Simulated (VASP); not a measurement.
Here is a VASP 6.6.1 calculation.

File INCAR:

```
ALGO = Normal
EDIFF = 1E-6
ENCUT = 520
GGA = PS
ISIF = 2
ISMEAR = 1
LASPH = T
LCHARG = T
LELF = T
LREAL = F
LVHAR = T
LWAVE = F
NBANDS = 20
NELM = 60
PREC = Accurate
SIGMA = 0.025
```

File KPOINTS:

```
k-points
0
Gamma
  11 11 7
```

POSCAR

```
TaW
1.0
    1.6141287900     -2.3070255000      0.0000000000
    1.6141287900      2.3070255000      0.0000000000
    0.0000000000      0.0000000000      4.5213984100
Ta W
1 1
Direct
   -0.0150000000     -0.0150000000     -0.0150000000
    0.5150000000      0.5150000000      0.5150000000
```

Potentials or basis: VASP PAW PBE potentials, release 64 (Ta_pv, W_sv).

Run with:

```sh
$ cat potpaw_PBE.64/Ta_pv/POTCAR potpaw_PBE.64/W_sv/POTCAR > POTCAR
$ mpirun -np 1 vasp_std > vasp.out
```

(1) Estimate the pressure.

(2) What does it give for the largest force?

## Answers

(1) -2.1 GPa.

(2) 1.820 eV/Å.

Caveat: the PAW data sets were made with another functional, which shifts forces and pressure a little.

The PBEsol single point behind this (2 atoms in its input) took 94 s of wall time on one MPI rank of Intel Xeon Platinum 8259CL (Skylake/Cascade Lake). The host was shared, so the time is rough.
